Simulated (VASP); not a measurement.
# MgSe (an interface model) (v1.i) in VASP: further runs, part 2 of 2

VASP 6.6.1. The steps go on from the part before.

## 3. Single point, PBEsol

This run uses another cell than the first one, of 26.16 Å³/atom, 1.002 times its volume.

Input file INCAR:

```
SYSTEM = MgSe
PREC = Accurate
ENCUT = 520
EDIFF = 1E-6
ISMEAR = 0
SIGMA = 0.03
LREAL = .FALSE.
LASPH = .TRUE.
NELM = 120
ALGO = Normal
ISIF = 2
LWAVE = .FALSE.
LCHARG = .TRUE.
GGA = PS
LELF = .TRUE.
LVHAR = .TRUE.
NBANDS = 31
GGA_COMPAT = .FALSE.
```

Input file KPOINTS:

```
Automatic mesh
0
G
  9 9 2
  0 0 0
```

Input file POSCAR:

```
MgSe
1.0
    4.1979968241      0.0000000000      0.0000000000
   -2.0989984619      3.6355719438      0.0000000000
    0.0000000000      0.0000000000     17.1382519521
Mg Se
5 5
Direct
    0.0000000000      0.0000000000      0.0000000000
    0.3333330000      0.6666670000      0.1999999767
    0.6666670000      0.3333330000      0.3999999534
    0.0000000000      0.0000000000      0.5999999301
    0.3333330000      0.6666670000      0.7999999068
    0.0000000000      0.0000000000      0.1500000116
    0.3333330000      0.6666670000      0.3499999884
    0.6666670000      0.3333330000      0.5499999651
    0.0000000000      0.0000000000      0.7499999418
    0.3333330000      0.6666670000      0.9499999185
```

Potentials or basis: VASP PAW PBE potentials, release 64 (Mg, Se).

Command:

```
$ cat potpaw_PBE.64/Mg/POTCAR potpaw_PBE.64/Se/POTCAR > POTCAR
$ mpirun -np 1 vasp_std > vasp.out
```

OUTCAR:

```text
SYSTEM = MgSe
   PREC = Accurate
   ENCUT = 520
   EDIFF = 1E-6
   ISMEAR = 0
   LREAL = .FALSE.
   LASPH = .TRUE.
   NELM = 120
   ISIF = 2
   GGA = PS

 ion  position               nearest neighbor table
   1  0.000  0.000  0.000-  10 2.57   6 2.57  10 2.57  10 2.57
   2  0.333  0.667  0.200-   6 2.57   7 2.57   6 2.57   6 2.57
   3  0.667  0.333  0.400-   7 2.57   7 2.57   8 2.57   7 2.57
   4  0.000  0.000  0.600-   8 2.57   9 2.57   8 2.57   8 2.57
   5  0.333  0.667  0.800-   9 2.57  10 2.57   9 2.57   9 2.57
   6  0.000  0.000  0.150-   2 2.57   1 2.57   2 2.57   2 2.57
   7  0.333  0.667  0.350-   3 2.57   3 2.57   2 2.57   3 2.57
   8  0.667  0.333  0.550-   4 2.57   3 2.57   4 2.57   4 2.57
   9  0.000  0.000  0.750-   5 2.57   4 2.57   5 2.57   5 2.57
  10  0.333  0.667  0.950-   1 2.57   5 2.57   1 2.57   1 2.57

  LATTYP: Found a hexagonal cell.
 ALAT       =     4.1979968241
 C/A-ratio  =     4.0824833058

  Lattice vectors:

 A1 = (   4.1979968241,   0.0000000000,   0.0000000000)
 A2 = (  -2.0989984619,   3.6355719438,   0.0000000000)
 A3 = (   0.0000000000,   0.0000000000,  17.1382519521)

Analysis of symmetry for initial positions (statically):
=====================================================================
 Subroutine PRICEL returns:
 Original cell was already a primitive cell.

 Routine SETGRP: Setting up the symmetry group for a
 hexagonal supercell.

 Subroutine GETGRP returns: Found  6 space group operations
 (whereof  6 operations were pure point group operations)
 out of a pool of 24 trial point group operations.

The static configuration has the point symmetry C_3v.

Analysis of symmetry for dynamics (positions and initial velocities):
=====================================================================
 Subroutine PRICEL returns:
 Original cell was already a primitive cell.

 Routine SETGRP: Setting up the symmetry group for a
 hexagonal supercell.

 Subroutine GETGRP returns: Found  6 space group operations
 (whereof  6 operations were pure point group operations)
 out of a pool of 24 trial point group operations.

The dynamic configuration has the point symmetry C_3v.

 Subroutine INISYM returns: Found  6 space group operations
 (whereof  6 operations are pure point group operations),
 and found     1 'primitive' translations

----------------------------------------------------------------------------------------

                                     Primitive cell

  volume of cell :     261.5660

  direct lattice vectors                    reciprocal lattice vectors
     4.197996824  0.000000000  0.000000000     0.238208851  0.137529946  0.000000000
    -2.098998462  3.635571944  0.000000000     0.000000000  0.275059885  0.000000000
     0.000000000  0.000000000 17.138251952     0.000000000  0.000000000  0.058349008

  length of vectors
     4.197996824  4.197996892 17.138251952     0.275059889  0.275059885  0.058349008

  position of ions in fractional coordinates (direct lattice)
     0.000000000  0.000000000  0.000000000
     0.333333000  0.666667000  0.199999977
     0.666667000  0.333333000  0.399999953
     0.000000000  0.000000000  0.599999930
[... 52 lines left out ...]
  0.444444 -0.000000  0.000000      6.000000
  0.111111  0.111111  0.000000      6.000000
[... 16 lines left out ...]
  0.333333  0.222222  0.500000     12.000000
  0.333333  0.333333  0.500000      2.000000
   k-points           NKPTS =     24   k-points in BZ     NKDIM =     24   number of bands    NBANDS=     31
   number of dos      NEDOS =    301   number of ions     NIONS =     10
   total plane-waves  NPLWV = 131072
   dimension x,y,z NGX =    32 NGY =   32 NGZ =  128
   dimension x,y,z NGXF=    64 NGYF=   64 NGZF=  256
   ions per type =               5   5
   NGX,Y,Z   is equivalent  to a cutoff of  12.67, 12.67, 12.42 a.u.
   NGXF,Y,Z  is equivalent  to a cutoff of  25.34, 25.34, 24.83 a.u.
 SYSTEM =  MgSe
   PREC   = accura    normal or accurate (medium, high low for compatibility)
   ISTART =      0    job   : 0-new  1-cont  2-samecut
   ICHARG =      2    charge: 1-file 2-atom 10-const
   ISPIN  =      1    spin polarized calculation?
   LNONCOLLINEAR =      F non collinear calculations
   LSORBIT =      F    spin-orbit coupling
   LASPH  =      T    aspherical Exc in radial PAW
   ENCUT  =  520.0 eV  38.22 Ry    6.18 a.u.   7.81  7.81 31.87*2*pi/ulx,y,z
   NELM   =    120;   NELMIN=  2; NELMDL= -5     # of ELM steps
   EDIFF  = 0.1E-05   stopping-criterion for ELM
   LREAL  =      F    real-space projection
   EDIFFG = 0.1E-04   stopping-criterion for IOM
   NSW    =      0    number of steps for IOM
   IBRION =     -1    ionic relax: 0-MD 1-quasi-New 2-CG
   NFREE  =      0    steps in history (QN), initial steepest desc. (CG)
   ISIF   =      2    stress and relaxation
   ISYM   =      2    0-nonsym 1-usesym 2-fastsym
   POTIM  = 0.5000    time-step for ionic-motion
   TEBEG  =    0.0;   TEEND  =   0.0 temperature during run
   PSTRESS=    0.0 pullay stress
   NELECT =      40.0000    total number of electrons
   NUPDOWN=      -1.0000    fix difference up-down
   EMIN   =  10.00;   EMAX   =-10.00  energy-range for DOS
   EFERMI =   0.00;   METHOD = LEGACY
   ISMEAR =     0;   SIGMA  =   0.03  broadening in eV -4-tet -1-fermi 0-gaus
   EFERMI_NEDOS =   21; number of points for ismear=-14 and -15
   IALGO  =     38    algorithm
   IMIX   =      4    mixing-type and parameters
     AMIX     =   0.40;   BMIX     =  1.00
     AMIX_MAG =   1.60;   BMIX_MAG =  1.00
  volume/ion in A,a.u.               =      26.16       176.51
  Fermi-wavevector in a.u.,A,eV,Ry     =   0.875456  1.654372 10.427823  0.766423
  Thomas-Fermi vector in A             =   1.995129
   LORBIT       =      0    0 simple, 1 ext, 2 COOP (PROOUT), +10 PAW based schemes
   GGA     = PS    functional components
   LHFCALC =     F    Hartree Fock is set to
   AEXX    =    0.0000 exact exchange contribution
   IVDW    =     0    specifies the selected vdW correction
   LEPSILON=     F    determine dielectric tensor
   LRPA    =     F    only Hartree local field effects (RPA)
 non-spin polarized calculation
 Gauss-broadening in eV      SIGMA  =   0.03
  energy-cutoff  :      520.00
  volume of cell :      261.57
 maximum number of plane-waves:      7062
 NGX is ok and might be reduce to    32
   NGX = 15   NGY = 15   NGZ = 63

 number of electron      40.0000000 magnetization

 Free energy of the ion-electron system (eV)
  ---------------------------------------------------
  ext. energy  EPLUGINS =         0.00000000
  ---------------------------------------------------
  free energy    TOTEN  =       -40.05036194 eV

  energy without entropy =      -40.05036194  energy(sigma->0) =      -40.05036194

 E-fermi :   0.7676     XC(G=0):  -8.3701

 val. band max:        0.6246171704   @ k =   0.0000   0.0000   0.0000
 cond. band min:       3.1598132407   @ k =   0.0000   0.0000   0.0000
 fundamental gap:      2.5351960703
 Fermi energy:         0.7675645577

 k-point     1 :       0.0000    0.0000    0.0000
  band No.  band energies     occupation
      1     -11.0359      2.00000
      2     -10.8561      2.00000
      3     -10.8485      2.00000
      4     -10.5390      2.00000
      5     -10.5069      2.00000
      6      -2.4594      2.00000
[... 805 lines left out ...]
     30       7.3325      0.00000
     31       8.2529      0.00000

------------------------ aborting loop because EDIFF is reached ----------------------------------------

  FORCE on cell =-STRESS in cart. coord.  units (eV):
  Direction    XX          YY          ZZ          XY          YZ          ZX
  --------------------------------------------------------------------------------------
  -------------------------------------------------------------------------------------
  Total        0.0648861      0.0648861     -0.1134897     -0.0000000     -0.0000000     -0.0000000
  in kB        0.3974483      0.3974483     -0.6951617     -0.0000000     -0.0000000     -0.0000000
  external PRESSURE =       0.0332450 kB  Pullay stress =       0.0000000 kB

 VOLUME and BASIS-vectors are now :
 -----------------------------------------------------------------------------
  energy-cutoff  :      520.00
  volume of cell :      261.57
      direct lattice vectors                 reciprocal lattice vectors
     4.197996824  0.000000000  0.000000000     0.238208851  0.137529946  0.000000000
    -2.098998462  3.635571944  0.000000000     0.000000000  0.275059885  0.000000000
     0.000000000  0.000000000 17.138251952     0.000000000  0.000000000  0.058349008

 POSITION                                       TOTAL-FORCE (eV/Angst)
 -----------------------------------------------------------------------------------
      0.00000      0.00000      0.00000        -0.000000      0.000000     -0.023851
     -0.00000      2.42372      3.42765        -0.000000     -0.000000     -0.051248
      2.09900      1.21186      6.85530        -0.000000     -0.000000     -0.013391
      0.00000      0.00000     10.28295        -0.000000      0.000000     -0.013600
     -0.00000      2.42372     13.71060        -0.000000     -0.000000      0.013868
      0.00000      0.00000      2.57074        -0.000000      0.000000      0.029315
     -0.00000      2.42372      5.99839         0.000000     -0.000000      0.012809
      2.09900      1.21186      9.42604        -0.000000     -0.000000      0.013284
      0.00000      0.00000     12.85369        -0.000000     -0.000000      0.008164
     -0.00000      2.42372     16.28134         0.000000     -0.000000      0.024652
 -----------------------------------------------------------------------------------
    total drift:                                0.000855     -0.000493      0.001006

  FREE ENERGIE OF THE ION-ELECTRON SYSTEM (eV)
  ---------------------------------------------------
  free  energy   TOTEN  =       -40.0503619375 eV

  energy  without entropy=      -40.0503619375  energy(sigma->0) =      -40.05036194
```

It took 4.3 min on 1 thread of Intel Xeon 6975P-C, shared host; peak memory 0.44 GiB.

What came out:

```yaml
Free_energy: -40.0504 eV
Pressure: 0.0 GPa
Largest_force: 0.051 eV/Å
Band_gap_on_the_k_mesh: 2.54 eV, direct
```

Forces in eV/Å, atoms in the order of the input:
```
Mg   0.000  0.000 -0.024
Mg   0.000  0.000 -0.051
Mg   0.000  0.000 -0.013
Mg   0.000  0.000 -0.014
Mg   0.000  0.000  0.014
Se   0.000  0.000  0.029
Se   0.000  0.000  0.013
Se   0.000  0.000  0.013
Se   0.000  0.000  0.008
Se   0.000  0.000  0.025
```

Caveat: the PAW data sets were made with another functional, which shifts forces and pressure a little.
